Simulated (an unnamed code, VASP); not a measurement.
**NaI4 in VASP and in the unnamed code**

```
Na I
1.0
     4.78073    0.00000    0.00000
     0.00000    4.78073    0.00000
     0.00000    0.00000    8.61931
Na I
1 4
Cartesian
  2.3904 2.3904 0.0000
  0.0000 2.3904 6.3852
  2.3904 0.0000 6.3852
  0.0000 2.3904 2.2341
  2.3904 0.0000 2.2341
```

Alike in both runs: functional PBE; dispersion D3(BJ); k mesh 4 × 4 × 2; occupations gaussian, width 0.1 eV; no spin polarisation.

The unnamed code relaxed the structure, and its values are those at the end. VASP's run is a single point on that final structure, the one shown.

|  | VASP | unnamed code |
| --- | --- | --- |
| version | VASP 6.6.1 | unnamed code |
| potentials or method | VASP PAW PBE potentials, release 64 (Na_pv, I) | scalar-relativistic, plane waves, PAW |
| plane-wave cutoff (eV) | 520 | 420 |
| valence electrons in the cell | 35 | 77 |

|  | VASP | unnamed code | unnamed code less VASP |
| --- | --- | --- | --- |
| gap on the k mesh at the Fermi level (eV) | none | none | - |
| pressure (GPa) | 0.1 | 0.1 | +0.01 |

A gap of «none» marks a metal or a gap that the smearing closes. VASP's potentials hold 35 valence electrons a cell and the unnamed code's 77, so a difference there can come from the potentials and not from the codes.

The k mesh is coarse, so the values compare programs but aren't converged. Neither program's run includes spin-orbit coupling.

Cost of the runs:

- unnamed code: 89 s of wall time on 1 thread of an Arm Neoverse N1, started by `dft run input.yaml --threads 1 --pin off --max-ram 2048MiB --backend cpu --events-out ev --progress --plain --runs-dir out`.

Each time is that of a single run on a shared host, so it is rough. The unnamed code's time covers its whole relaxation, of 8 steps. The unnamed code was a development build.
